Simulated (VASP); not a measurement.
# VAu (R-3m) in VASP: single point with PBE

Aim: the single point of VAu with PBE.

Program: VASP 6.6.1. These are calculated values, not measurements. Logs are shortened: lines on timing, memory, paths and dates and some standing lists are left out, and cuts for length are marked.

## Step 1: The cell of the first run

Symmetry: R-3m, No. 166, trigonal system. Conventional cell: a = 2.821 Å, b = 2.821 Å, c = 13.833 Å, α = 90.00°, β = 90.00°, γ = 120.00°. V (site symmetry -3m) has 6 V at 2.82 Å and 6 Au at 2.82 Å within 3.7 Å. Au (site symmetry -3m) has 6 Au at 2.82 Å and 6 V at 2.82 Å within 3.7 Å.

## Step 2: Single point, PBE

File INCAR:

```
PREC = Accurate
ENCUT = 520
EDIFF = 1E-6
ISMEAR = -1
SIGMA = 0.1
LREAL = F
LASPH = T
NELM = 80
ALGO = Normal
ISIF = 2
LWAVE = F
LCHARG = F
GGA = PE
NBANDS = 32
```

File KPOINTS:

```
regular mesh
0
Gamma
  9 5 9
```

File POSCAR:

```
VAu
1.0
    1.4104010000      0.8142950000      4.6110880000
   -2.8208020000      1.6285910000      9.2221760000
    0.0000000000     -1.6285910000      4.6110880000
V Au
2 2
Direct
    0.5000000000      0.2500000000      0.5000000000
    0.5000000000      0.7500000000      0.5000000000
    0.0000000000      0.0000000000      0.0000000000
    0.0000000000      0.5000000000      0.0000000000
```

Potentials or basis: VASP PAW PBE potentials, release 64 (V_sv, Au).

Started as:

```sh
cat potpaw_PBE.64/V_sv/POTCAR potpaw_PBE.64/Au/POTCAR > POTCAR
mpirun -np 1 vasp_std > vasp.out
```

OUTCAR:

```text
PREC = Accurate
   ENCUT = 520
   EDIFF = 1E-6
   ISMEAR = -1
   LREAL = F
   LASPH = T
   NELM = 80
   ISIF = 2
   GGA = PE

 ion  position               nearest neighbor table
   1  0.500  0.250  0.500-   2 2.82   2 2.82   2 2.82   2 2.82   3 2.82   4 2.82   3 2.82   4 2.82
                             3 2.82   4 2.82
   2  0.500  0.750  0.500-   1 2.82   1 2.82   1 2.82   1 2.82   4 2.82   3 2.82   3 2.82   4 2.82
                             4 2.82   3 2.82
   3  0.000  0.000  0.000-   4 2.82   4 2.82   4 2.82   4 2.82   1 2.82   2 2.82   2 2.82   1 2.82
                             2 2.82   1 2.82
   4  0.000  0.500  0.000-   3 2.82   3 2.82   3 2.82   3 2.82   2 2.82   1 2.82   2 2.82   1 2.82
                             1 2.82   2 2.82

  LATTYP: Found a base centered monoclinic cell.
 ALAT       =     9.3648726169
 B/A-ratio  =     0.3012109134
 C/A-ratio  =     0.5217126795
 COS(beta)  =    -0.1739042443

  Lattice vectors:

 A1 = (   0.0000000000,  -1.6285910000,   4.6110880000)
 A2 = (   1.4104010000,   0.8142950000,   4.6110880000)
 A3 = (  -4.2312030000,   2.4428870000,   0.0000000000)

Analysis of symmetry for initial positions (statically):
=====================================================================
 Subroutine PRICEL returns following result:

  LATTYP: Found a trigonal (rhomboedric) cell.
 ALAT       =     4.8902393281
 COS(alpha) =     0.8336376449

  Lattice vectors:

 A1 = (   1.4104010000,   0.8142950000,   4.6110880000)
 A2 = (  -1.4104010000,   0.8142955000,   4.6110880000)
 A3 = (   0.0000000000,  -1.6285910000,   4.6110880000)

   2 primitive cells build up your supercell.

 Routine SETGRP: Setting up the symmetry group for a
 base centered monoclinic supercell.

 Subroutine GETGRP returns: Found  4 space group operations
 (whereof  4 operations were pure point group operations)
 out of a pool of  4 trial point group operations.

The static configuration has the point symmetry C_2h.

Analysis of symmetry for dynamics (positions and initial velocities):
=====================================================================
 Subroutine PRICEL returns following result:

  LATTYP: Found a trigonal (rhomboedric) cell.
 ALAT       =     4.8902393281
 COS(alpha) =     0.8336376449

  Lattice vectors:

 A1 = (   1.4104010000,   0.8142950000,   4.6110880000)
 A2 = (  -1.4104010000,   0.8142955000,   4.6110880000)
 A3 = (   0.0000000000,  -1.6285910000,   4.6110880000)

   2 primitive cells build up your supercell.

 Routine SETGRP: Setting up the symmetry group for a
 base centered monoclinic supercell.

 Subroutine GETGRP returns: Found  4 space group operations
 (whereof  4 operations were pure point group operations)
 out of a pool of  4 trial point group operations.

The dynamic configuration has the point symmetry C_2h.

 Subroutine INISYM returns: Found  4 space group operations
 (whereof  4 operations are pure point group operations),
 and found     2 'primitive' translations

----------------------------------------------------------------------------------------

                                     Primitive cell

  volume of cell :      31.7745

  direct lattice vectors                    reciprocal lattice vectors
     1.410401000  0.814295000  4.611088000     0.354509144  0.204675924  0.072289526
    -1.410401000  0.814295500  4.611088000    -0.354509071  0.204675924  0.072289526
     0.000000000 -1.628591000  4.611088000    -0.000000073 -0.409351848  0.072289504

  length of vectors
     4.890239245  4.890239328  4.890239380     0.415685870  0.415685808  0.415685828

  position of ions in fractional coordinates (direct lattice)
     0.500000000  0.500000000  0.500000000
     0.000000000  0.000000000  0.000000000

  ion indices of the primitive-cell ions
   primitive index   ion index
                 1           1
                 2           3

----------------------------------------------------------------------------------------

 KPOINTS: regular mesh

Automatic generation of k-mesh.
 Grid dimensions read from file:
 generate k-points for:    9    5    9

 Generating k-lattice:

  Cartesian coordinates                     Fractional coordinates (reciprocal lattice)
     0.039389905  0.022741769  0.008032170     0.111111111  0.000000000  0.000000000
    -0.035450907  0.020467592  0.007228953     0.000000000  0.200000000  0.000000000
    -0.000000008 -0.045483539  0.008032167    -0.000000000 -0.000000000  0.111111111

  Length of vectors
     0.046187319  0.041568581  0.046187314

  Shift w.r.t. Gamma in fractional coordinates (k-lattice)
     0.000000000  0.000000000  0.000000000

 Subroutine IBZKPT returns following result:
 ===========================================

 Found    115 irreducible k-points:

 Following reciprocal coordinates:
            Coordinates               Weight
  0.000000  0.000000  0.000000      1.000000
  0.111111  0.000000  0.000000      4.000000
  0.222222 -0.000000  0.000000      4.000000
  0.333333 -0.000000  0.000000      4.000000
  0.444444 -0.000000  0.000000      4.000000
  0.000000  0.200000  0.000000      2.000000
[... 16 lines left out ...]
 -0.111111  0.400000 -0.000000      4.000000
  0.111111  0.000000  0.111111      2.000000
 [... further k-points ...]
   k-points           NKPTS =    115   k-points in BZ     NKDIM =    115   number of bands    NBANDS=     32
   number of dos      NEDOS =    301   number of ions     NIONS =      4
   total plane-waves  NPLWV = 103680
   dimension x,y,z NGX =    36 NGY =   80 NGZ =   36
   dimension x,y,z NGXF=    72 NGYF=  160 NGZF=   72
   ions per type =               2   2
   NGX,Y,Z   is equivalent  to a cutoff of  12.24, 13.60, 12.24 a.u.
   NGXF,Y,Z  is equivalent  to a cutoff of  24.48, 27.20, 24.48 a.u.
 SYSTEM =  unknown system
   PREC   = accura    normal or accurate (medium, high low for compatibility)
   ISTART =      0    job   : 0-new  1-cont  2-samecut
   ICHARG =      2    charge: 1-file 2-atom 10-const
   ISPIN  =      1    spin polarized calculation?
   LNONCOLLINEAR =      F non collinear calculations
   LSORBIT =      F    spin-orbit coupling
   LASPH  =      T    aspherical Exc in radial PAW
   ENCUT  =  520.0 eV  38.22 Ry    6.18 a.u.   9.09 18.19  9.09*2*pi/ulx,y,z
   NELM   =     80;   NELMIN=  2; NELMDL= -5     # of ELM steps
   EDIFF  = 0.1E-05   stopping-criterion for ELM
   LREAL  =      F    real-space projection
   EDIFFG = 0.1E-04   stopping-criterion for IOM
   NSW    =      0    number of steps for IOM
   IBRION =     -1    ionic relax: 0-MD 1-quasi-New 2-CG
   NFREE  =      0    steps in history (QN), initial steepest desc. (CG)
   ISIF   =      2    stress and relaxation
   ISYM   =      2    0-nonsym 1-usesym 2-fastsym
   POTIM  = 0.5000    time-step for ionic-motion
   TEBEG  =    0.0;   TEEND  =   0.0 temperature during run
   PSTRESS=    0.0 pullay stress
   NELECT =      48.0000    total number of electrons
   NUPDOWN=      -1.0000    fix difference up-down
   EMIN   =  10.00;   EMAX   =-10.00  energy-range for DOS
   EFERMI =   0.00;   METHOD = LEGACY
   ISMEAR =    -1;   SIGMA  =   0.10  broadening in eV -4-tet -1-fermi 0-gaus
   EFERMI_NEDOS =   21; number of points for ismear=-14 and -15
   IALGO  =     38    algorithm
   IMIX   =      4    mixing-type and parameters
     AMIX     =   0.40;   BMIX     =  1.00
     AMIX_MAG =   1.60;   BMIX_MAG =  1.00
  volume/ion in A,a.u.               =      15.89       107.21
  Fermi-wavevector in a.u.,A,eV,Ry     =   1.490913  2.817416 30.243304  2.222820
  Thomas-Fermi vector in A             =   2.603634
   LORBIT       =      0    0 simple, 1 ext, 2 COOP (PROOUT), +10 PAW based schemes
   GGA     = PE    functional components
   LHFCALC =     F    Hartree Fock is set to
   AEXX    =    0.0000 exact exchange contribution
   IVDW    =     0    specifies the selected vdW correction
   LEPSILON=     F    determine dielectric tensor
   LRPA    =     F    only Hartree local field effects (RPA)
 non-spin polarized calculation
  energy-cutoff  :      520.00
  volume of cell :       63.55
 maximum number of plane-waves:      1727
   NGX = 19   NGY = 37   NGZ = 19

 number of electron      48.0000003 magnetization

 Free energy of the ion-electron system (eV)
  ---------------------------------------------------
  ext. energy  EPLUGINS =         0.00000000
  ---------------------------------------------------
  free energy    TOTEN  =       -23.74790911 eV

  energy without entropy =      -23.58198289  energy(sigma->0) =      -23.66494600

 E-fermi :   9.5337     XC(G=0): -12.5964

 val. band max:        9.5323580473   @ k =   0.4444  -0.0000   0.0000
 cond. band min:       9.5341155052   @ k =   0.4444  -0.4000   0.1111
 fundamental gap:      0.0017574579
 Fermi energy:         9.5336884281

 k-point     1 :       0.0000    0.0000    0.0000
  band No.  band energies     occupation
      1     -54.8100      2.00000
      2     -54.7475      2.00000
      3     -28.7922      2.00000
      4     -28.7390      2.00000
      5     -28.7360      2.00000
      6     -28.4306      2.00000
[... 24 lines left out ...]
     31      12.0566      0.00000
     32      13.0067      0.00000

 k-point     2 :       0.1111    0.0000    0.0000
  band No.  band energies     occupation
      1     -54.8027      2.00000
      2     -54.7476      2.00000
      3     -28.7857      2.00000
      4     -28.7359      2.00000
      5     -28.7132      2.00000
      6     -28.4569      2.00000
[... 24 lines left out ...]
     31      12.0766      0.00000
     32      13.8784      0.00000

 k-point     3 :       0.2222   -0.0000    0.0000
  band No.  band energies     occupation
      1     -54.7843      2.00000
      2     -54.7476      2.00000
      3     -28.7691      2.00000
      4     -28.7352      2.00000
      5     -28.6658      2.00000
      6     -28.5048      2.00000
[... 24 lines left out ...]
     31      13.1177      0.00000
     32      14.7697      0.00000

 k-point     4 :       0.3333   -0.0000    0.0000
  band No.  band energies     occupation
      1     -54.7632      2.00000
      2     -54.7476      2.00000
      3     -28.7503      2.00000
      4     -28.7344      2.00000
      5     -28.6854      2.00000
      6     -28.6390      2.00000
[... 654 lines left out ...]
     31      12.7244      0.00000
     32      15.9362      0.00000

 k-point    23 :      -0.1111    0.4000   -0.0000
  band No.  band energies     occupation
      1     -54.7762      2.00000
      2     -54.7742      2.00000
      3     -28.7620      2.00000
      4     -28.7597      2.00000
      5     -28.5584      2.00000
      6     -28.5461      2.00000
[... 24 lines left out ...]
     31      13.1486      0.00000
     32      14.2051      0.00000

 k-point    24 :       0.1111    0.0000    0.1111
  band No.  band energies     occupation
      1     -54.8027      2.00000
      2     -54.7549      2.00000
      3     -28.7858      2.00000
      4     -28.7430      2.00000
      5     -28.6926      2.00000
      6     -28.4197      2.00000
[... 24 lines left out ...]
     31      11.7574      0.00000
     32      13.6334      0.00000

 [... further k-points ...]
[... 5 lines left out ...]
  --------------------------------------------------------------------------------------
  -------------------------------------------------------------------------------------
  Total       -0.8403608     -0.9531307     -0.0100150     -0.0976615      0.0162490     -0.0281439
  in kB      -21.1868841    -24.0300010     -0.2524936     -2.4622074      0.4096634     -0.7095555
  external PRESSURE =     -15.1564596 kB  Pullay stress =       0.0000000 kB

 VOLUME and BASIS-vectors are now :
 -----------------------------------------------------------------------------
  energy-cutoff  :      520.00
  volume of cell :       63.55
      direct lattice vectors                 reciprocal lattice vectors
     1.410401000  0.814295000  4.611088000     0.354509144  0.204675924  0.072289526
    -2.820802000  1.628591000  9.222176000    -0.177254536  0.102337962  0.036144763
     0.000000000 -1.628591000  4.611088000    -0.000000073 -0.409351848  0.072289504

 POSITION                                       TOTAL-FORCE (eV/Angst)
 -----------------------------------------------------------------------------------
      0.00000     -0.00000      6.91663         0.000000     -0.000000     -0.000000
     -1.41040      0.81430     11.52772        -0.000000     -0.000000      0.000000
      0.00000      0.00000      0.00000        -0.000000      0.000000      0.000000
     -1.41040      0.81430      4.61109        -0.000000      0.000000      0.000000
 -----------------------------------------------------------------------------------
    total drift:                                0.000000     -0.000000      0.000000

  FREE ENERGIE OF THE ION-ELECTRON SYSTEM (eV)
  ---------------------------------------------------
  free  energy   TOTEN  =       -23.7479091089 eV

  energy  without entropy=      -23.5819828856  energy(sigma->0) =      -23.66494600
```

Run time: 7.3 min. Hardware: 1 thread of Intel Xeon Platinum 8175M at 2.50GHz (Skylake/Cascade Lake), shared host; peak memory 0.43 GiB.

Results:

- Free energy: -23.7479 eV
- Pressure: -1.5 GPa
- Band gap on the k mesh: zero (band 24 reaches 9.98 eV, above the bottom of band 25 at 9.34 eV)

Stress tensor (GPa, compression positive):
```
-2.12 -0.25 -0.07
-0.25 -2.40  0.04
-0.07  0.04 -0.03
```

Caveat: spin-orbit coupling is left out, which moves the levels of the heavy elements.
